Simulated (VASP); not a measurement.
# Al16SiH4 in VASP: further runs

The runs below take Al16SiH4 through single point, with PBE+D3(BJ).

All numbers are computed with VASP 6.6.1; they aren't measurements. Logs are shortened: lines on timing, memory, paths and dates and some standing lists are left out, and cuts for length are marked.

## 1. The cell of the first run

The cell holds a slab with vacuum, 21 atoms: a = 5.728 Å, b = 5.728 Å, c = 20.015 Å, α = 90.00°, β = 90.00°, γ = 60.00°.

## 2. Single point, PBE+D3(BJ)

INCAR reads:

```
PREC = Accurate
ENCUT = 400
EDIFF = 1E-6
ISMEAR = 0
SIGMA = 0.1
LREAL = F
LASPH = T
NELM = 120
ALGO = Normal
ISIF = 2
LWAVE = F
LCHARG = F
GGA = PE
IVDW = 12
NBANDS = 44
GGA_COMPAT = F
NELMDL = -8
```

KPOINTS reads:

```
regular mesh
0
Gamma
  3 3 1
```

POSCAR reads:

```
Al16SiH4
1.0
    5.7275650000      0.0000000000      0.0000000000
    2.8637820000      4.9602170000      0.0000000000
    0.0000000000      0.0000000000     20.0148060000
Al Si H
16 1 4
Direct
    0.0000000000      0.0000000000      0.0499630124
    0.4999999127      0.0000000000      0.0499630124
    0.0000000504      0.4999998992      0.0499630124
    0.5000001377      0.4999998992      0.0499630124
    0.1653039035      0.1671451068      0.1658730542
    0.6656604446      0.1664384844      0.1661703841
    0.1653730446      0.6659871937      0.1658942385
    0.6659471095      0.6666075295      0.1659637370
   -0.1687043089      0.3334108165      0.2817542673
    0.3301554233      0.3333729149      0.2811711990
   -0.1691161544      0.8326331288      0.2818205183
    0.3310766585      0.8331587106      0.2811052977
   -0.0046160221     -0.0007491608      0.3976974846
    0.4959826574     -0.0000114914      0.3972440702
   -0.0041842930      0.4991569925      0.3992238546
    0.4961534605      0.4981013935      0.3964769881
    0.5002065914      0.7113150493      0.5673393986
    0.4444330266      0.9554033624      0.5275222753
    0.4341214360      0.5333929947      0.5261329038
    0.7913583696      0.5593440771      0.5859209427
    0.3266903835      0.7987080001      0.6283417386
```

Potentials or basis: VASP PAW PBE potentials, release 64 (Al, Si, H).

Launch:

```console
$ cat potpaw_PBE.64/Al/POTCAR potpaw_PBE.64/Si/POTCAR potpaw_PBE.64/H/POTCAR > POTCAR
$ mpirun -np 1 vasp_std > vasp.out
```

OUTCAR:

```text
PREC = Accurate
   ENCUT = 400
   EDIFF = 1E-6
   ISMEAR = 0
   LREAL = F
   LASPH = T
   NELM = 120
   ISIF = 2
   GGA = PE
   IVDW = 12
   NELMDL = -8
 IVDW          = 12

 ion  position               nearest neighbor table
   1  0.000  0.000  0.050-   5 2.85   7 2.85   6 2.86   2 2.86   4 2.86   3 2.86   3 2.86   2 2.86
                             4 2.86
   2  0.500  0.000  0.050-   6 2.85   8 2.85   5 2.85   1 2.86   3 2.86   4 2.86   4 2.86   1 2.86
                             3 2.86
   3  0.000  0.500  0.050-   7 2.84   5 2.85   8 2.85   4 2.86   2 2.86   1 2.86   1 2.86   4 2.86
                             2 2.86
   4  0.500  0.500  0.050-   8 2.85   7 2.85   6 2.85   3 2.86   1 2.86   2 2.86   2 2.86   3 2.86
                             1 2.86
   5  0.165  0.167  0.166-  10 2.83  12 2.84   1 2.85   3 2.85   9 2.85   2 2.85   7 2.86   8 2.86
                             6 2.86   6 2.86   8 2.87   7 2.87
   6  0.666  0.166  0.166-  10 2.84   9 2.84  11 2.85   2 2.85   4 2.85   1 2.86   8 2.86   7 2.86
                             5 2.86   5 2.86   7 2.86   8 2.87
   7  0.165  0.666  0.166-  12 2.84  10 2.84   3 2.84   1 2.85  11 2.85   4 2.85   5 2.86   8 2.86
                             6 2.86   6 2.86   8 2.87   5 2.87
   8  0.666  0.667  0.166-  12 2.84  11 2.84   9 2.85   4 2.85   2 2.85   3 2.85   7 2.86   5 2.86
                             6 2.86   6 2.87   5 2.87   7 2.87
   9  0.831  0.333  0.282-  16 2.83   6 2.84   8 2.85   5 2.85  13 2.85  10 2.86  11 2.86  12 2.86
                            12 2.86  15 2.87  11 2.87  10 2.87
  10  0.330  0.333  0.281-  16 2.83   5 2.83   7 2.84   6 2.84  14 2.85   9 2.86  11 2.86  12 2.86
                            12 2.87  11 2.87   9 2.87  15 2.89
  11  0.831  0.833  0.282-   8 2.84  13 2.84  14 2.85   6 2.85   7 2.85   9 2.86  10 2.86  12 2.86
                            12 2.87  10 2.87   9 2.87  15 2.87
  12  0.331  0.833  0.281-   7 2.84   5 2.84   8 2.84  16 2.85  14 2.85  11 2.86  10 2.86   9 2.86
                             9 2.86  10 2.87  11 2.87  13 2.87
  13  0.995  0.999  0.398-  11 2.84   9 2.85  14 2.86  16 2.86  15 2.86  15 2.86  12 2.87  14 2.87
                            16 2.87
  14  0.496  1.000  0.397-  11 2.85  12 2.85  10 2.85  16 2.85  13 2.86  15 2.86  15 2.87  13 2.87
                            16 2.87
  15  0.996  0.499  0.399-  14 2.86  16 2.86  13 2.86  13 2.86  16 2.87   9 2.87  14 2.87  11 2.87
                            10 2.89
  16  0.496  0.498  0.396-  10 2.83   9 2.83  12 2.85  14 2.85  13 2.86  15 2.86  15 2.87  13 2.87
                            14 2.87
  17  0.500  0.711  0.567-  20 1.49  21 1.49  18 1.50  19 1.50
  18  0.444  0.955  0.528-  17 1.50
  19  0.434  0.533  0.526-  17 1.50
  20  0.791  0.559  0.586-  17 1.49
  21  0.327  0.799  0.628-  17 1.49

  LATTYP: Found a hexagonal cell.
 ALAT       =     5.7275649303
 C/A-ratio  =     3.4944703803

  Lattice vectors:

 A1 = (  -2.8637820000,  -4.9602170000,   0.0000000000)
 A2 = (   5.7275650000,   0.0000000000,   0.0000000000)
 A3 = (   0.0000000000,   0.0000000000,  20.0148060000)

Analysis of symmetry for initial positions (statically):
=====================================================================
 Subroutine PRICEL returns:
 Original cell was already a primitive cell.

 Routine SETGRP: Setting up the symmetry group for a
 hexagonal supercell.

 Subroutine GETGRP returns: Found  1 space group operations
 (whereof  1 operations were pure point group operations)
 out of a pool of 24 trial point group operations.

The static configuration has the point symmetry C_1 .

Analysis of symmetry for dynamics (positions and initial velocities):
=====================================================================
 Subroutine PRICEL returns:
 Original cell was already a primitive cell.

 Routine SETGRP: Setting up the symmetry group for a
 hexagonal supercell.

 Subroutine GETGRP returns: Found  1 space group operations
 (whereof  1 operations were pure point group operations)
 out of a pool of 24 trial point group operations.

The dynamic configuration has the point symmetry C_1 .

 Subroutine INISYM returns: Found  1 space group operations
 (whereof  1 operations are pure point group operations),
 and found     1 'primitive' translations

----------------------------------------------------------------------------------------

                                     Primitive cell

[... 56 lines left out ...]

----------------------------------------------------------------------------------------

 KPOINTS: regular mesh

Automatic generation of k-mesh.
 Grid dimensions read from file:
 generate k-points for:    3    3    1

 Generating k-lattice:

  Cartesian coordinates                     Fractional coordinates (reciprocal lattice)
     0.058198088 -0.033600675  0.000000000     0.333333333  0.000000000  0.000000000
     0.000000000  0.067201361  0.000000000     0.000000000  0.333333333  0.000000000
     0.000000000  0.000000000  0.049963012     0.000000000  0.000000000  1.000000000

  Length of vectors
     0.067201360  0.067201361  0.049963012

  Shift w.r.t. Gamma in fractional coordinates (k-lattice)
     0.000000000  0.000000000  0.000000000

 Subroutine IBZKPT returns following result:
 ===========================================

 Found      5 irreducible k-points:

 Following reciprocal coordinates:
            Coordinates               Weight
  0.000000  0.000000  0.000000      1.000000
  0.333333  0.000000  0.000000      2.000000
  0.333333  0.333333  0.000000      2.000000
  0.000000  0.333333  0.000000      2.000000
 -0.333333  0.333333  0.000000      2.000000
   k-points           NKPTS =      5   k-points in BZ     NKDIM =      5   number of bands    NBANDS=     44
   number of dos      NEDOS =    301   number of ions     NIONS =     21
   total plane-waves  NPLWV = 224000
   dimension x,y,z NGX =    40 NGY =   40 NGZ =  140
   dimension x,y,z NGXF=    80 NGYF=   80 NGZF=  280
   ions per type =              16   1   4
   NGX,Y,Z   is equivalent  to a cutoff of  11.61, 11.61, 11.63 a.u.
   NGXF,Y,Z  is equivalent  to a cutoff of  23.22, 23.22, 23.26 a.u.
 SYSTEM =  unknown system
   PREC   = accura    normal or accurate (medium, high low for compatibility)
   ISTART =      0    job   : 0-new  1-cont  2-samecut
   ICHARG =      2    charge: 1-file 2-atom 10-const
   ISPIN  =      1    spin polarized calculation?
   LNONCOLLINEAR =      F non collinear calculations
   LSORBIT =      F    spin-orbit coupling
   LASPH  =      T    aspherical Exc in radial PAW
   ENCUT  =  400.0 eV  29.40 Ry    5.42 a.u.   9.34  9.34 32.64*2*pi/ulx,y,z
   NELM   =    120;   NELMIN=  2; NELMDL= -8     # of ELM steps
   EDIFF  = 0.1E-05   stopping-criterion for ELM
   LREAL  =      F    real-space projection
   EDIFFG = 0.1E-04   stopping-criterion for IOM
   NSW    =      0    number of steps for IOM
   IBRION =     -1    ionic relax: 0-MD 1-quasi-New 2-CG
   NFREE  =      0    steps in history (QN), initial steepest desc. (CG)
   ISIF   =      2    stress and relaxation
   ISYM   =      2    0-nonsym 1-usesym 2-fastsym
   POTIM  = 0.5000    time-step for ionic-motion
   TEBEG  =    0.0;   TEEND  =   0.0 temperature during run
   PSTRESS=    0.0 pullay stress
   NELECT =      56.0000    total number of electrons
   NUPDOWN=      -1.0000    fix difference up-down
   EMIN   =  10.00;   EMAX   =-10.00  energy-range for DOS
   EFERMI =   0.00;   METHOD = LEGACY
   ISMEAR =     0;   SIGMA  =   0.10  broadening in eV -4-tet -1-fermi 0-gaus
   EFERMI_NEDOS =   21; number of points for ismear=-14 and -15
   IALGO  =     38    algorithm
   IMIX   =      4    mixing-type and parameters
     AMIX     =   0.40;   BMIX     =  1.00
     AMIX_MAG =   1.60;   BMIX_MAG =  1.00
  volume/ion in A,a.u.               =      27.08       182.73
  Fermi-wavevector in a.u.,A,eV,Ry     =   0.756015  1.428660  7.776518  0.571558
  Thomas-Fermi vector in A             =   1.854039
   LORBIT       =      0    0 simple, 1 ext, 2 COOP (PROOUT), +10 PAW based schemes
   GGA     = PE    functional components
   LHFCALC =     F    Hartree Fock is set to
   AEXX    =    0.0000 exact exchange contribution
   IVDW    =    12    specifies the selected vdW correction
   LEPSILON=     F    determine dielectric tensor
   LRPA    =     F    only Hartree local field effects (RPA)
 non-spin polarized calculation
 Gauss-broadening in eV      SIGMA  =   0.10
  energy-cutoff  :      400.00
  volume of cell :      568.62
 maximum number of plane-waves:     10337
 NGX is ok and might be reduce to    40

 number of electron      56.0000001 magnetization

 Free energy of the ion-electron system (eV)
  ---------------------------------------------------
  ext. energy  EPLUGINS =         0.00000000
  ---------------------------------------------------
  free energy    TOTEN  =       -76.04278104 eV

  energy without entropy =      -75.96561749  energy(sigma->0) =      -76.00419927

 E-fermi :   2.3602     XC(G=0):  -6.4139

 val. band max:        2.3284738643   @ k =   0.0000   0.0000   0.0000
 cond. band min:       2.4108340555   @ k =   0.0000   0.3333   0.0000
 fundamental gap:      0.0823601911
 Fermi energy:         2.3602045121

 k-point     1 :       0.0000    0.0000    0.0000
  band No.  band energies     occupation
      1      -8.6253      2.00000
      2      -7.7810      2.00000
      3      -7.4890      2.00000
      4      -5.9175      2.00000
      5      -3.7490      2.00000
      6      -2.8813      2.00000
[... 204 lines left out ...]
     39       5.0329      0.00000
     40       5.0694      0.00000
 [bands above 40 left out]

------------------------ aborting loop because EDIFF is reached ----------------------------------------

 Edisp (eV)   -4.41302

 E8    (eV) :    -1.9913

  FORCE on cell =-STRESS in cart. coord.  units (eV):
  Direction    XX          YY          ZZ          XY          YZ          ZX
  --------------------------------------------------------------------------------------
  -------------------------------------------------------------------------------------
  Total      -9.52589    -9.64374     0.86957     0.11640     0.00700     0.19396
  in kB     -26.84071   -27.17279     2.45016     0.32798     0.01972     0.54652
  external pressure =      -17.19 kB  Pullay stress =        0.00 kB

 VOLUME and BASIS-vectors are now :
 -----------------------------------------------------------------------------
  energy-cutoff  :      400.00
  volume of cell :      568.62
      direct lattice vectors                 reciprocal lattice vectors
     5.727565000  0.000000000  0.000000000     0.174594265 -0.100802024  0.000000000
     2.863782000  4.960217000  0.000000000     0.000000000  0.201604083  0.000000000
     0.000000000  0.000000000 20.014806000     0.000000000  0.000000000  0.049963012

 POSITION                                       TOTAL-FORCE (eV/Angst)
 -----------------------------------------------------------------------------------
      0.00000      0.00000      1.00000        -0.001715     -0.001236     -0.013037
      2.86378      0.00000      1.00000        -0.004009     -0.001993     -0.042906
      1.43189      2.48011      1.00000        -0.000608      0.001209     -0.002882
      4.29567      2.48011      1.00000        -0.005379      0.001037     -0.059087
      1.42546      0.82908      3.31992        -0.001271     -0.000570     -0.002048
      4.28926      0.82557      3.32587        -0.000640     -0.000102     -0.001036
[... 13 lines left out ...]
      6.13440      2.77447     11.72709         0.004881     -0.001840      0.014213
      4.15847      3.96177     12.57614         0.012499     -0.013645      0.041295
 -----------------------------------------------------------------------------------
    total drift:                               -0.000119      0.000268      0.000150

  FREE ENERGIE OF THE ION-ELECTRON SYSTEM (eV)
  ---------------------------------------------------
  free  energy   TOTEN  =       -80.4557971717 eV

  energy  without entropy=      -80.3786336294  energy(sigma->0) =      -80.41721540
```

Wall time 3.7 min (1 thread of Intel Xeon (Emerald Rapids), shared host); peak memory 0.5 GiB.

What came out:

| Property | Result |
| --- | --- |
| Free energy | -80.4558 eV |
| Largest force | 0.059 eV/Å |
| Band gap on the k mesh | zero (bands 28 and 29 overlap by 0.42 eV) |
| Dispersion energy per atom | -0.210 eV |

Forces on the atoms (eV/Å):
```
Al  -0.002 -0.001 -0.013
Al  -0.004 -0.002 -0.043
Al  -0.001  0.001 -0.003
Al  -0.005  0.001 -0.059
Al  -0.001 -0.001 -0.002
Al  -0.001  0.000 -0.001
Al  -0.002 -0.001 -0.002
Al   0.000 -0.001 -0.002
Al  -0.001 -0.001  0.004
Al   0.000  0.000  0.003
Al   0.000 -0.001  0.004
Al  -0.001  0.000  0.002
Al   0.001  0.000 -0.001
Al   0.001  0.001 -0.007
Al  -0.001  0.001  0.003
Al   0.000  0.001 -0.002
Si   0.008  0.007  0.028
H   -0.014 -0.005  0.023
H    0.006  0.017  0.012
H    0.005 -0.002  0.014
H    0.012 -0.014  0.041
```

Caveat: the k points lie up to 0.42 Å⁻¹ apart; there is no dipole correction, which matters where the two faces differ.

(Part 1 of 2 ends here.)

The gap in the log of VASP goes by the Fermi energy; the results here count the filled bands.